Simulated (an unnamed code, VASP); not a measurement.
# Mn3Sb2: VASP beside the unnamed code

```xyz
5
Lattice="4.4797 0.0000 0.0000 -2.2399 3.8796 0.0000 0.0000 0.0000 5.5398" Properties=species:S:1:pos:R:3 pbc="T T T"
Mn    0.0000    0.0000    1.4470
Mn    0.0000    0.0000    4.0928
Mn    0.0000    2.5864    2.7699
Sb    0.0000    2.5864    0.0000
Sb    2.2399    1.2932    2.7699
```

Alike in both runs: functional r2SCAN; k mesh 6 × 6 × 4; occupations gaussian, width 0.1 eV; collinear spin.

The unnamed code relaxed the structure, and its values are those at the end. VASP's run is a single point on that final structure, the one shown.

|  | VASP | unnamed code |
| --- | --- | --- |
| version | VASP 6.6.1 | unnamed code |
| potentials or method | VASP PAW PBE potentials, release 64 (Mn_pv, Sb) | scalar-relativistic, plane waves, PAW |
| plane-wave cutoff (eV) | 520 | 500 |
| valence electrons in the cell | 49 | 75 |

```csv
,VASP,unnamed code,unnamed code less VASP
gap on the k mesh at the Fermi level (eV),none,none,-
pressure (GPa),0.2,0.1,-0.10
rms of the force components (eV/Å),0.021,0.013,-0.0079
net moment per atom (μB),2.11,2.11,0.000
size of the moment on the site where the two differ most (μB),0.14,0.10,-0.040
```

VASP's potentials were made for PBE, not for r2SCAN. Site moments also hang on the region over which each program counts them. A gap of «none» marks a metal or a gap that the smearing closes. VASP's potentials hold 49 valence electrons a cell and the unnamed code's 75, so a difference there can come from the potentials and not from the codes.

Neither program's run includes spin-orbit coupling.

Time and hardware:

|  | VASP | unnamed code |
| --- | --- | --- |
| wall time | not given | 82 s |
| run on | 1 core | 4 threads |
| processor | Intel Xeon Platinum 8259CL (Skylake/Cascade Lake) | Arm Neoverse V2 |
| launch command | `mpirun -np 1 vasp_std > vasp.out` | `dft run input.yaml --threads 4 --pin off --max-ram 10240MiB --backend cpu --events-out ev --progress --plain --runs-dir out` |

Each time is that of a single run on a shared host, so it is rough. The unnamed code's time covers its whole relaxation, of 5 steps. The unnamed code was a development build.
